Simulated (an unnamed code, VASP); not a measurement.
# One calculation of B, two programs

INCAR

```
SYSTEM = B
ALGO = Normal
EDIFF = 1E-6
ENCUT = 500
GGA = PE
GGA_COMPAT = .FALSE.
ISIF = 2
ISMEAR = 0
LASPH = .TRUE.
LCHARG = .FALSE.
LREAL = .FALSE.
LWAVE = .FALSE.
NBANDS = 30
NELM = 120
PREC = Accurate
SIGMA = 0.1
```

The input KPOINTS:

```
k-points
0
G
  12 12 6
  0 0 0
```

The input POSCAR:

```
B
1.0
    2.9349589538      0.0000000000      0.0000000000
    0.0000000000      3.2932571344      0.0000000000
    0.0000000000      0.0000000000      8.5994406960
B
12
Direct
    0.7489503482      0.6478222123      0.6918182217
    0.7510496518      0.1478222123      0.8081817783
    0.2489503482      0.8521777877      0.8081817783
    0.2510496518      0.3521777877      0.6918182217
    0.2510496518      0.3521777877      0.3081817783
    0.2489503482      0.8521777877      0.1918182217
    0.7510496518      0.1478222123      0.1918182217
    0.7489503482      0.6478222123      0.3081817783
    0.3266178920      0.7223132247      0.0000000000
    0.1733821080      0.2223132247      0.5000000000
    0.8266178920      0.7776867753      0.5000000000
    0.6733821080      0.2776867753      0.0000000000
```

Input for the unnamed code:

```yaml
crystal:
  lattice:
    - [2.9349589538, 0.0, 0.0]
    - [0.0, 3.2932571344, 0.0]
    - [0.0, 0.0, 8.599440696]
  atoms:
    - { symbol: B, position: [0.7489503482, 0.6478222123, 0.6918182217] }
    - { symbol: B, position: [0.7510496518, 0.1478222123, 0.8081817783] }
    - { symbol: B, position: [0.2489503482, 0.8521777877, 0.8081817783] }
    - { symbol: B, position: [0.2510496518, 0.3521777877, 0.6918182217] }
    - { symbol: B, position: [0.2510496518, 0.3521777877, 0.3081817783] }
    - { symbol: B, position: [0.2489503482, 0.8521777877, 0.1918182217] }
    - { symbol: B, position: [0.7510496518, 0.1478222123, 0.1918182217] }
    - { symbol: B, position: [0.7489503482, 0.6478222123, 0.3081817783] }
    - { symbol: B, position: [0.326617892, 0.7223132247, 0.0] }
    - { symbol: B, position: [0.173382108, 0.2223132247, 0.5] }
    - { symbol: B, position: [0.826617892, 0.7776867753, 0.5] }
    - { symbol: B, position: [0.673382108, 0.2776867753, 0.0] }
basis:
  ecutwfc: 420
kpoints:
  mp_grid: { grid: [12, 12, 6] }
hamiltonian:
  xc: pbe
scf:
  occupations: { method: gaussian, width: 0.1 }
  n_extra_bands: 2
output:
  forces: true
  eigenvalues: true
  stress: true
```

Alike in both runs: task single point; functional PBE; k mesh 12 × 12 × 6; occupations gaussian, width 0.1 eV; no spin polarisation.

|  | VASP | unnamed code |
| --- | --- | --- |
| version | VASP 6.6.1 | unnamed code |
| potentials or method | VASP PAW PBE potentials, release 64 (B) | scalar-relativistic, plane waves, PAW |
| plane-wave cutoff (eV) | 500 | 420 |
| valence electrons in the cell | 36 | 36 |

```tsv
	VASP	unnamed code	unnamed code less VASP
gap on the k mesh at the Fermi level (eV)	none	none	-
pressure (GPa)	0.0	0.0	-0.04
```

A gap of «none» marks a metal or a gap that the smearing closes. With one functional, cell and mesh, what is left measures potentials, basis and numerics.

Run times:

- unnamed code: 22 s of wall time on 1 thread of an Arm Neoverse V1, started by `dft run input.yaml --threads 1 --pin off --max-ram 2560MiB --backend cpu --events-out ev --progress --plain --runs-dir out`.

Each run was timed once on a shared host, so it is rough. A run may also have computed things that aren't shown. The unnamed code was a development build.
